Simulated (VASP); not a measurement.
# TiTe2 in VASP: settings compared

TiTe2 is run at these levels: PBE, LDA; tasks: single point, relaxation of cell and atoms.

Program: VASP 6.6.1. These are calculated values, not measurements. Logs are shortened: lines on timing, memory, paths and dates and some standing lists are left out, and cuts for length are marked.

**1. The cell of the first run**

The cell holds a slab with vacuum, 3 atoms: a = 3.784 Å, b = 3.784 Å, c = 31.035 Å, α = 90.00°, β = 90.00°, γ = 120.00°.

**2. Single point, PBE**

File INCAR:

```
SYSTEM = TiTe2
PREC = Accurate ; ENCUT = 520
EDIFF = 1E-7 ; ISMEAR = -1
SIGMA = 0.02 ; LREAL = .False.
LASPH = .True. ; NELM = 60
ALGO = Normal ; ISIF = 2
LWAVE = .False. ; LCHARG = .False.
LDIPOL = .True. ; IDIPOL = 3
DIPOL = 0.5 0.5 0.290 ; GGA = PE
NBANDS = 19
```

File KPOINTS:

```
regular mesh
0
Gamma
  6 6 1
  0 0 0
```

File POSCAR:

```
TiTe2
1.0
    3.7841921053      0.0000000000      0.0000000000
   -1.8920960526      3.2772064960      0.0000000000
    0.0000000000      0.0000000000     31.0348229728
Ti Te
1 2
Direct
    0.0000000000      0.0000000000      0.2899968209
    0.3333333333      0.6666666667      0.3454681695
    0.6666666667      0.3333333333      0.2345254724
```

Potentials or basis: VASP PAW PBE potentials, release 64 (Ti_sv, Te).

Command:

```console
$ cat potpaw_PBE.64/Ti_sv/POTCAR potpaw_PBE.64/Te/POTCAR > POTCAR
$ mpirun -np 1 vasp_std > vasp.out
```

OUTCAR:

```text
SYSTEM = TiTe2
   PREC = Accurate
   ENCUT = 520
   EDIFF = 1E-7
   ISMEAR = -1
   LREAL = .False.
   LASPH = .True.
   NELM = 60
   ISIF = 2
   GGA = PE

 ion  position               nearest neighbor table
   1  0.000  0.000  0.290-   3 2.78   3 2.78   3 2.78   2 2.78   2 2.78   2 2.78
   2  0.333  0.667  0.345-   1 2.78   1 2.78   1 2.78
   3  0.667  0.333  0.235-   1 2.78   1 2.78   1 2.78

  LATTYP: Found a hexagonal cell.
 ALAT       =     3.7841921053
 C/A-ratio  =     8.2011753392

  Lattice vectors:

 A1 = (   3.7841921053,   0.0000000000,   0.0000000000)
 A2 = (  -1.8920960526,   3.2772064960,   0.0000000000)
 A3 = (   0.0000000000,   0.0000000000,  31.0348229728)

Analysis of symmetry for initial positions (statically):
=====================================================================
 Subroutine PRICEL returns:
 Original cell was already a primitive cell.

 Routine SETGRP: Setting up the symmetry group for a
 hexagonal supercell.

 Subroutine GETGRP returns: Found 12 space group operations
 (whereof  6 operations were pure point group operations)
 out of a pool of 24 trial point group operations.

The static configuration has the point symmetry C_3v.
 The point group associated with its full space group is D_3d.

Analysis of symmetry for dynamics (positions and initial velocities):
=====================================================================
 Subroutine PRICEL returns:
 Original cell was already a primitive cell.

 Routine SETGRP: Setting up the symmetry group for a
 hexagonal supercell.

 Subroutine GETGRP returns: Found 12 space group operations
 (whereof  6 operations were pure point group operations)
 out of a pool of 24 trial point group operations.

The dynamic configuration has the point symmetry C_3v.
 The point group associated with its full space group is D_3d.

 Subroutine INISYM returns: Found 12 space group operations
 (whereof  6 operations are pure point group operations),
 and found     1 'primitive' translations

----------------------------------------------------------------------------------------

                                     Primitive cell

  volume of cell :     384.8808

  direct lattice vectors                    reciprocal lattice vectors
     3.784192105  0.000000000  0.000000000     0.264257197  0.152568964  0.000000000
    -1.892096053  3.277206496  0.000000000     0.000000000  0.305137928  0.000000000
     0.000000000  0.000000000 31.034822973     0.000000000  0.000000000  0.032221869

  length of vectors
     3.784192105  3.784192105 31.034822973     0.305137928  0.305137928  0.032221869

  position of ions in fractional coordinates (direct lattice)
     0.000000000  0.000000000  0.289996821
     0.333333333  0.666666667  0.345468170
     0.666666667  0.333333333  0.234525472

  ion indices of the primitive-cell ions
   primitive index   ion index
                 1           1
                 2           2
                 3           3

----------------------------------------------------------------------------------------

 KPOINTS: regular mesh

Automatic generation of k-mesh.
 Grid dimensions read from file:
 generate k-points for:    6    6    1

 Generating k-lattice:

  Cartesian coordinates                     Fractional coordinates (reciprocal lattice)
     0.044042866  0.025428161  0.000000000     0.166666667  0.000000000  0.000000000
     0.000000000  0.050856321  0.000000000     0.000000000  0.166666667  0.000000000
     0.000000000  0.000000000  0.032221869     0.000000000  0.000000000  1.000000000

  Length of vectors
     0.050856321  0.050856321  0.032221869

  Shift w.r.t. Gamma in fractional coordinates (k-lattice)
     0.000000000  0.000000000  0.000000000

 Subroutine IBZKPT returns following result:
 ===========================================

 Found      7 irreducible k-points:

 Following reciprocal coordinates:
            Coordinates               Weight
  0.000000  0.000000  0.000000      1.000000
  0.166667 -0.000000  0.000000      6.000000
  0.333333 -0.000000  0.000000      6.000000
  0.500000 -0.000000  0.000000      3.000000
  0.166667  0.166667  0.000000      6.000000
  0.333333  0.166667  0.000000     12.000000
  0.333333  0.333333  0.000000      2.000000
   k-points           NKPTS =      7   k-points in BZ     NKDIM =      7   number of bands    NBANDS=     19
   number of dos      NEDOS =    301   number of ions     NIONS =      3
   total plane-waves  NPLWV = 188160
   dimension x,y,z NGX =    28 NGY =   28 NGZ =  240
   dimension x,y,z NGXF=    56 NGYF=   56 NGZF=  480
   ions per type =               1   2
   NGX,Y,Z   is equivalent  to a cutoff of  12.30, 12.30, 12.86 a.u.
   NGXF,Y,Z  is equivalent  to a cutoff of  24.60, 24.60, 25.71 a.u.
 SYSTEM =  TiTe2
   PREC   = accura    normal or accurate (medium, high low for compatibility)
   ISTART =      0    job   : 0-new  1-cont  2-samecut
   ICHARG =      2    charge: 1-file 2-atom 10-const
   ISPIN  =      1    spin polarized calculation?
   LNONCOLLINEAR =      F non collinear calculations
   LSORBIT =      F    spin-orbit coupling
   LASPH  =      T    aspherical Exc in radial PAW
   ENCUT  =  520.0 eV  38.22 Ry    6.18 a.u.   7.04  7.04 57.70*2*pi/ulx,y,z
   NELM   =     60;   NELMIN=  2; NELMDL= -5     # of ELM steps
   EDIFF  = 0.1E-06   stopping-criterion for ELM
   LREAL  =      F    real-space projection
   EDIFFG = 0.1E-05   stopping-criterion for IOM
   NSW    =      0    number of steps for IOM
   IBRION =     -1    ionic relax: 0-MD 1-quasi-New 2-CG
   NFREE  =      0    steps in history (QN), initial steepest desc. (CG)
   ISIF   =      2    stress and relaxation
   ISYM   =      2    0-nonsym 1-usesym 2-fastsym
   POTIM  = 0.5000    time-step for ionic-motion
   TEBEG  =    0.0;   TEEND  =   0.0 temperature during run
   PSTRESS=    0.0 pullay stress
   NELECT =      24.0000    total number of electrons
   NUPDOWN=      -1.0000    fix difference up-down
   EMIN   =  10.00;   EMAX   =-10.00  energy-range for DOS
   EFERMI =   0.00;   METHOD = LEGACY
   ISMEAR =    -1;   SIGMA  =   0.02  broadening in eV -4-tet -1-fermi 0-gaus
   EFERMI_NEDOS =   21; number of points for ismear=-14 and -15
   IALGO  =     38    algorithm
   IMIX   =      4    mixing-type and parameters
     AMIX     =   0.40;   BMIX     =  1.00
     AMIX_MAG =   1.60;   BMIX_MAG =  1.00
  volume/ion in A,a.u.               =     128.29       865.77
  Fermi-wavevector in a.u.,A,eV,Ry     =   0.649187  1.226786  5.734091  0.421444
  Thomas-Fermi vector in A             =   1.718062
   LORBIT       =      0    0 simple, 1 ext, 2 COOP (PROOUT), +10 PAW based schemes
   GGA     = PE    functional components
   LHFCALC =     F    Hartree Fock is set to
   AEXX    =    0.0000 exact exchange contribution
   IVDW    =     0    specifies the selected vdW correction
   LEPSILON=     F    determine dielectric tensor
   LRPA    =     F    only Hartree local field effects (RPA)
 non-spin polarized calculation
  energy-cutoff  :      520.00
  volume of cell :      384.88
 maximum number of plane-waves:     10397
   NGX = 15   NGY = 15   NGZ =115

 dipolmoment           0.000000      0.000000     -0.000003 electrons x Angstroem

 number of electron      23.9999996 magnetization

 dipolmoment           0.000000      0.000000      0.000000 electrons x Angstroem

 Free energy of the ion-electron system (eV)
  ---------------------------------------------------
  ext. energy  EPLUGINS =         0.00000000
  ---------------------------------------------------
  free energy    TOTEN  =       -16.16913139 eV

  energy without entropy =      -16.16668134  energy(sigma->0) =      -16.16790636

 E-fermi :  -2.5464     XC(G=0):  -2.4491

 val. band max:       -2.5594642212   @ k =   0.5000  -0.0000   0.0000
 cond. band min:      -2.4432617179   @ k =   0.3333  -0.0000   0.0000
 fundamental gap:      0.1162025033
 Fermi energy:        -2.5463647081

 k-point     1 :       0.0000    0.0000    0.0000
  band No.  band energies     occupation
      1     -60.0225      2.00000
      2     -36.2603      2.00000
      3     -36.2603      2.00000
      4     -36.2488      2.00000
      5     -14.3903      2.00000
      6     -13.5382      2.00000
[... 11 lines left out ...]
     18       1.7229      0.00000
     19       2.0697      0.00000

 k-point     2 :       0.1667   -0.0000    0.0000
  band No.  band energies     occupation
      1     -60.0218      2.00000
      2     -36.2702      2.00000
      3     -36.2625      2.00000
      4     -36.2466      2.00000
      5     -14.1007      2.00000
      6     -13.3567      2.00000
[... 11 lines left out ...]
     18       2.1873      0.00000
     19       2.4433      0.00000

 k-point     3 :       0.3333   -0.0000    0.0000
  band No.  band energies     occupation
      1     -60.0204      2.00000
      2     -36.2899      2.00000
      3     -36.2671      2.00000
      4     -36.2421      2.00000
      5     -13.3769      2.00000
      6     -12.9467      2.00000
[... 11 lines left out ...]
     18       2.3549      0.00000
     19       3.1543      0.00000

 k-point     4 :       0.5000   -0.0000    0.0000
  band No.  band energies     occupation
      1     -60.0197      2.00000
      2     -36.2997      2.00000
      3     -36.2694      2.00000
      4     -36.2398      2.00000
      5     -12.8168      2.00000
      6     -12.7825      2.00000
[... 11 lines left out ...]
     18       2.1129      0.00000
     19       2.4637      0.00000

 k-point     5 :       0.1667    0.1667    0.0000
  band No.  band energies     occupation
      1     -60.0208      2.00000
      2     -36.2831      2.00000
      3     -36.2679      2.00000
      4     -36.2432      2.00000
      5     -13.5881      2.00000
      6     -13.0547      2.00000
[... 11 lines left out ...]
     18       2.8933      0.00000
     19       3.0231      0.00000

 k-point     6 :       0.3333    0.1667    0.0000
  band No.  band energies     occupation
      1     -60.0197      2.00000
      2     -36.2946      2.00000
      3     -36.2745      2.00000
      4     -36.2398      2.00000
      5     -12.9021      2.00000
      6     -12.7253      2.00000
[... 11 lines left out ...]
     18       2.6009      0.00000
     19       3.3638      0.00000

 k-point     7 :       0.3333    0.3333    0.0000
  band No.  band energies     occupation
      1     -60.0194      2.00000
      2     -36.2876      2.00000
      3     -36.2876      2.00000
      4     -36.2387      2.00000
      5     -12.6221      2.00000
      6     -12.6221      2.00000
[... 11 lines left out ...]
     18       2.6631      0.00000
     19       3.7712      0.00000

------------------------ aborting loop because EDIFF is reached ----------------------------------------

 vacuum level on the upper side and lower side of the slab       (xc-potential included)        -0.007        -0.007

  FORCE on cell =-STRESS in cart. coord.  units (eV):
  Direction    XX          YY          ZZ          XY          YZ          ZX
  --------------------------------------------------------------------------------------
  -------------------------------------------------------------------------------------
  Total       -0.0115389     -0.0115389      0.0229284     -0.0000000      0.0000000      0.0000000
  in kB       -0.0480341     -0.0480341      0.0954462     -0.0000000      0.0000000      0.0000000
  external PRESSURE =      -0.0002073 kB  Pullay stress =       0.0000000 kB

 VOLUME and BASIS-vectors are now :
 -----------------------------------------------------------------------------
  energy-cutoff  :      520.00
  volume of cell :      384.88
      direct lattice vectors                 reciprocal lattice vectors
     3.784192105  0.000000000  0.000000000     0.264257197  0.152568964  0.000000000
    -1.892096053  3.277206496  0.000000000     0.000000000  0.305137928  0.000000000
     0.000000000  0.000000000 31.034822973     0.000000000  0.000000000  0.032221869

 POSITION                                       TOTAL-FORCE (eV/Angst)
 -----------------------------------------------------------------------------------
      0.00000      0.00000      9.00000         0.000000      0.000000     -0.000000
     -0.00000      2.18480     10.72154        -0.000000      0.000000      0.010002
      1.89210      1.09240      7.27846         0.000000     -0.000000     -0.010002
 -----------------------------------------------------------------------------------
    total drift:                                0.000000     -0.000000      0.000084

  FREE ENERGIE OF THE ION-ELECTRON SYSTEM (eV)
  ---------------------------------------------------
  free  energy   TOTEN  =       -16.1691313892 eV

  energy  without entropy=      -16.1666813405  energy(sigma->0) =      -16.16790636

 vacuum level on the upper side and lower side of the slab         2.417         2.418
```

Run time: 71 s. Hardware: 1 thread of Intel Xeon 6975P-C (Granite Rapids), shared host; peak memory 0.47 GiB.

Results:

```yaml
Free_energy: -16.1691 eV
Largest_force: 0.010 eV/Å
Band_gap_on_the_k_mesh: zero (bands 12 and 13 overlap by 0.48 eV)
```

Forces in eV/Å, atoms in the order of the input:
```
Ti   0.000  0.000  0.000
Te   0.000  0.000  0.010
Te   0.000  0.000 -0.010
```

Levels at points of the mesh, in eV from the Fermi level:
```tsv
k point	band 9	band 10	band 11	band 12	band 13	band 14	band 15	band 16
(0.00, 0.00, 0.00)	-1.45	-1.22	0.47	0.47	0.61	1.16	1.16	3.42
(0.50, 0.00, 0.00)	-2.15	-1.69	-1.63	-0.61	-0.01	1.21	1.52	3.05
```

Caveat: spin-orbit coupling is left out, which moves the levels of the heavy elements.

[end of part 1 of 2]

The gap in the log of VASP goes by the Fermi energy; the results here count the filled bands.